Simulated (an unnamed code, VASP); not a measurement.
## GaAs: VASP beside the unnamed code

The input INCAR:

```
PREC = Accurate
ENCUT = 520
EDIFF = 1E-7
ISMEAR = -1
SIGMA = 0.05
LREAL = False
LASPH = True
NELM = 150
ALGO = Normal
ISIF = 2
LWAVE = False
LCHARG = True
MAGMOM = 0 0 0 0 0 0
LORBIT = 11
LSORBIT = True
GGA_COMPAT = False
LORBMOM = True
GGA = PS
LVHAR = True
NBANDS = 30
```

KPOINTS

```
Automatic mesh
0
Gamma
  8 8 8
```

POSCAR

```
GaAs
1.0
    0.0000000000      2.8268500000      2.8268500000
    2.8268500000      0.0000000000      2.8268500000
    2.8268500000      2.8268500000      0.0000000000
As Ga
1 1
Direct
    0.7500000000      0.7500000000      0.7500000000
    0.0000000000      0.0000000000      0.0000000000
```

input.yaml

```yaml
crystal:
  lattice:
    - [0.0, 2.82685, 2.82685]
    - [2.82685, 0.0, 2.82685]
    - [2.82685, 2.82685, 0.0]
  atoms:
    - { symbol: As, position: [0.75, 0.75, 0.75] }
    - { symbol: Ga, position: [0.0, 0.0, 0.0] }
hamiltonian:
  xc: pbesol
  pseudopotentials: { kind: paw_fr }
magnetization:
  noncollinear: true
  spin_orbit: true
kpoints:
  mp_grid: { grid: [8, 8, 8] }
  band_path:
    path:
      - [[0.0, 0.0, 0.0], [0.5, 0.0, 0.5], [0.5, 0.25, 0.75], [0.375, 0.375, 0.75], [0.0, 0.0, 0.0], [0.5, 0.5, 0.5], [0.625, 0.25, 0.625], [0.5, 0.25, 0.75], [0.5, 0.5, 0.5], [0.375, 0.375, 0.75]]
      - [[0.625, 0.25, 0.625], [0.5, 0.0, 0.5]]
    npoints: 14
scf:
  occupations: { method: fermi_dirac, width: 0.05 }
  n_extra_bands: 6
output:
  forces: true
  stress: true
  eigenvalues: true
  fatbands: false
```

Alike in both runs: functional PBEsol; k mesh 8 × 8 × 8; occupations fermi-dirac, width 0.05 eV; non-collinear spin, spin-orbit coupling.

```csv
,VASP,unnamed code
version,VASP 6.6.1,unnamed code
potentials or method,"VASP PAW PBE potentials, release 64 (As, Ga_d)",unnamed-code PAW
plane-wave cutoff (eV),520,420
valence electrons in the cell,18,28
task,single point,band structure
```

```tsv
	VASP	unnamed code	unnamed code less VASP
pressure (GPa)	0.3	0.2	-0.15
```

VASP's potentials were made for PBE, not for PBEsol. VASP's potentials hold 18 valence electrons a cell and the unnamed code's 28, so a difference there can come from the potentials and not from the codes.

Time and hardware:

|  | VASP | unnamed code |
| --- | --- | --- |
| wall time | not given | 14 s |
| run on | 1 core | 2 threads |
| processor | Intel Xeon Platinum 8259CL (Skylake/Cascade Lake) | Arm Neoverse V2 |
| launch command | `mpirun -np 1 vasp_ncl > vasp.out` | `dft run input.yaml --threads 2 --pin off --max-ram 5120MiB --backend cpu --events-out ev --progress --plain --runs-dir out` |

Each run was timed once on a host shared with other jobs, which can slow it. A time includes anything else that the run computed. The unnamed code was a development build.
